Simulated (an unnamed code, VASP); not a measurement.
**Two plane-wave programs on AlGa3N4**

File INCAR:

```
SYSTEM = AlGa3N4
PREC     = Accurate       ! precision mode
ENCUT    = 520            ! plane-wave cutoff, eV
EDIFF    = 1E-6           ! SCF threshold, eV
ISMEAR   = 0              ! smearing method
SIGMA    = 0.05           ! smearing width, eV
LREAL    = .FALSE.        ! projectors in reciprocal space
LASPH    = .TRUE.         ! aspherical terms in the spheres
NELM     = 60             ! most SCF steps
ALGO     = Normal         ! electronic algorithm
ISIF     = 2              ! what is computed and relaxed
LWAVE    = .FALSE.        ! write WAVECAR
LCHARG   = .TRUE.         ! write CHGCAR
LELF     = .TRUE.         ! ELF
LVHAR    = .TRUE.       
NBANDS   = 41             ! bands
```

The input KPOINTS:

```
regular mesh
0
G
  6 6 6
  0 0 0
```

Contents of POSCAR:

```
AlGa3N4
1.0
    4.1767421942      0.0000000000      0.0000000000
    0.0000000000      4.1767421942      0.0000000000
    0.0000000000      0.0000000000      4.1767421942
Al Ga N
1 3 4
Direct
    0.0000000000      0.0000000000      0.0000000000
    0.5000000000      0.5000000000      0.0000000000
    0.5000000000      0.0000000000      0.5000000000
    0.0000000000      0.5000000000      0.5000000000
    0.7548078379      0.7548078379      0.2451921621
    0.7548078379      0.2451921621      0.7548078379
    0.2451921621      0.7548078379      0.7548078379
    0.2451921621      0.2451921621      0.2451921621
```

Input for the unnamed code:

```yaml
crystal:
  lattice:
    - [4.1767421942, 0.0, 0.0]
    - [0.0, 4.1767421942, 0.0]
    - [0.0, 0.0, 4.1767421942]
  atoms:
    - { symbol: Al, position: [0.0, 0.0, 0.0] }
    - { symbol: Ga, position: [0.5, 0.5, 0.0] }
    - { symbol: Ga, position: [0.5, 0.0, 0.5] }
    - { symbol: Ga, position: [0.0, 0.5, 0.5] }
    - { symbol: "N", position: [0.7548078379, 0.7548078379, 0.2451921621] }
    - { symbol: "N", position: [0.7548078379, 0.2451921621, 0.7548078379] }
    - { symbol: "N", position: [0.2451921621, 0.7548078379, 0.7548078379] }
    - { symbol: "N", position: [0.2451921621, 0.2451921621, 0.2451921621] }
basis:
  ecutwfc: 520.0
kpoints:
  mp_grid: { grid: [6, 6, 6] }
hamiltonian:
  xc: lda
  pseudopotentials: { kind: paw, paw: { folder: soft_1 } }
scf:
  occupations: { method: gaussian, width: 0.05 }
output:
  forces: true
  stress: true
  eigenvalues: true
```

Alike in both runs: task single point; functional LDA; k mesh 6 × 6 × 6; occupations gaussian, width 0.05 eV; no spin polarisation.

```csv
,VASP,unnamed code
version,VASP 6.6.1,unnamed code
potentials or method,"VASP PAW LDA potentials, release 64 (Al, Ga_d, N), cutoff 520 eV","scalar-relativistic, plane waves, PAW"
valence electrons in the cell,62,62
```

The unnamed code gave:

* gap on the k mesh at the Fermi level (eV): 3.49
* least direct gap on the mesh (eV): 3.49
* rms of the force components (eV/Å): 0.055

Problem. Which values does VASP return?

Solution. gap on the k mesh at the Fermi level (eV): 3.48; least direct gap on the mesh (eV): 3.48; rms of the force components (eV/Å): 0.066.

LDA's correlation is that of Perdew and Zunger in VASP and of Perdew and Wang (1992) in the unnamed code. Atom by atom the forces differ by 0.011 eV/Å (rms over components).

Cost of the runs:

- unnamed code: 3.5 s of wall time on 2 threads of an Arm Neoverse V2, started by `dft run input.yaml --threads 2 --pin off --max-ram 4096MiB --backend cpu --events-out ev --progress --plain --runs-dir out`.

Each run was timed once on a shared host, so it is rough. A run may also have computed things that aren't shown. The unnamed code was a development build.
